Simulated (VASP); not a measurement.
Set up this calculation in VASP 6.6.1, as the native input.

| Item | Value |
| --- | --- |
| Task | single point |
| Functional | LDA |
| Potentials or basis | VASP PAW LDA potentials, release 64 (Al, Co) |
| Cutoff | 520 eV |
| k mesh | 9 × 9 × 21 |
| Occupations | gaussian, width 0.1 eV |
| Spin | no spin polarisation |
| Dipole correction | no |
| Further INCAR settings | ALGO = Fast; EDIFF = 1e-06; NBANDS = 13; ISYM = 0 |

The structure of AlCo lies in POSCAR:

```
AlCo
1.0
    3.9621891199      0.0000000000      0.0000000000
   -1.9810945599      3.4313564324      0.0000000000
   -1.9810945599      1.1437854775      1.6074490055
Al Co
1 1
Direct
    0.0000000000      0.0000000000      0.0000000000
    0.5000000000      0.5000000000      0.5000000000
```

One way to write it, as run:

INCAR

```
SYSTEM = AlCo
PREC = Accurate
ENCUT = 520
EDIFF = 1E-6
ISMEAR = 0
SIGMA = 0.1
LREAL = .False.
LASPH = .True.
NELM = 80
ALGO = Fast
ISIF = 2
LWAVE = .False.
LCHARG = .True.
LELF = .True.
LVHAR = .True.
ISYM = 0
NBANDS = 13
```

KPOINTS

```
Automatic mesh
0
Gamma
  9 9 21
  0 0 0
```

Potentials or basis: VASP PAW LDA potentials, release 64 (Al, Co).

Run with:

```console
$ cat potpaw_LDA.64/Al/POTCAR potpaw_LDA.64/Co/POTCAR > POTCAR
$ mpirun -np 1 vasp_std > vasp.out
```

It gave:

```json
{
 "Pressure": "-0.6 GPa",
 "Band gap on the k mesh": "zero (bands 6 and 7 overlap by 2.52 eV)"
}
```

Caveat: the run has no spin polarisation.

Run time: 12 min on 1 thread of AMD EPYC 7R43 64-Core Processor (Zen 3) (shared host), peak memory 0.32 GiB.
